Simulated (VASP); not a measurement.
Write the native input for VASP 6.6.1 that does the following.

- Task: single point
- Functional: PBE
- Dispersion: D3(BJ)
- Potentials or basis: VASP PAW PBE potentials, release 64 (C, Si)
- Cutoff: 520 eV
- k mesh: 6 × 6 × 1
- Occupations: gaussian, width 0.05 eV
- Spin: collinear spin
- Starting moments: [0.0, 0.0, 0.0, 0.0, 0.0, 0.0, 0.0, 0.0, 0.0, 0.0, 0.0, 0.0, 0.0, 0.0, 0.0, 0.0, 2.0] μB
- Dipole correction: yes
- Further INCAR settings: LREAL = Auto; ALGO = Normal; EDIFF = 1e-06; NBANDS = 52

The structure of SiC16 lies in POSCAR:

```
SiC16
1.0
    4.9298676323      0.0000000000      0.0000000000
    0.0000000000      4.4224271195      0.0000000000
    0.0000000000      0.0000000000     22.6937497910
C Si
16 1
Direct
    0.2500000000      0.4155274488      0.1762599851
    0.7500000000      0.4155274488      0.1762599851
    0.0000000000      0.5195584910      0.2001803947
    0.5000000000      0.5195584910      0.2001803947
    0.0000000000      0.7272227621      0.2480852155
    0.5000000000      0.7272227621      0.2480852155
    0.2500000000      0.8312538043      0.2720056251
    0.7500000000      0.8312538043      0.2720056251
    0.2500000000      0.0442051686      0.3198734326
    0.7500000000      0.0442051686      0.3198734326
    0.0000000000      0.1500808487      0.3425973485
    0.5000000000      0.1500808487      0.3425973485
    0.0000000000      0.3779776253      0.3900566375
    0.5000000000      0.3779776253      0.3900566375
    0.2500000000      0.4764186278      0.4095290499
    0.7500000000      0.4764186278      0.4095290499
    0.3333333333      1.1430852945      0.5329110395
```

These files were run (other wordings do the same):

INCAR

```
  ALGO = Normal
  DIPOL = 0.5 0.5 0.309
  EDIFF = 1E-6
  ENCUT = 520
  GGA = PE
  IDIPOL = 3
  ISIF = 2
  ISMEAR = 0
  ISPIN = 2
  IVDW = 12
  KPAR = 4
  LASPH = T
  LCHARG = F
  LDIPOL = T
  LORBIT = 11
  LREAL = Auto
  LWAVE = F
  MAGMOM = 0 0 0 0 0 0 0 0 0 0 0 0 0 0 0 0 2
  NBANDS = 52
  NELM = 150
  PREC = Accurate
  SIGMA = 0.05
```

KPOINTS

```
k-points
0
Gamma
  6 6 1
```

Potentials or basis: VASP PAW PBE potentials, release 64 (C, Si).

Command:

```sh
$ cat potpaw_PBE.64/C/POTCAR potpaw_PBE.64/Si/POTCAR > POTCAR
$ mpirun -np 4 vasp_std > vasp.out
```

Results of the run:

The largest force is 3.108 eV/Å and the net moment is 1.01 μB per cell. The site moments are C +0.01, +0.00, -0.00, -0.01, -0.24, +0.07 (each value once); Si +0.39 μB, the valence electrons inside the program's atomic spheres are C 2.44, 2.64, 2.63, 2.65, 2.61, 2.62, 2.67, 2.51, 2.52 (each value once); Si 1.46 and the dispersion energy per atom is -0.124 eV.

It took 38 min on 4 MPI ranks on AMD EPYC 9755 128-Core Processor, with other jobs on the host, peak memory 1.1 GiB a rank.
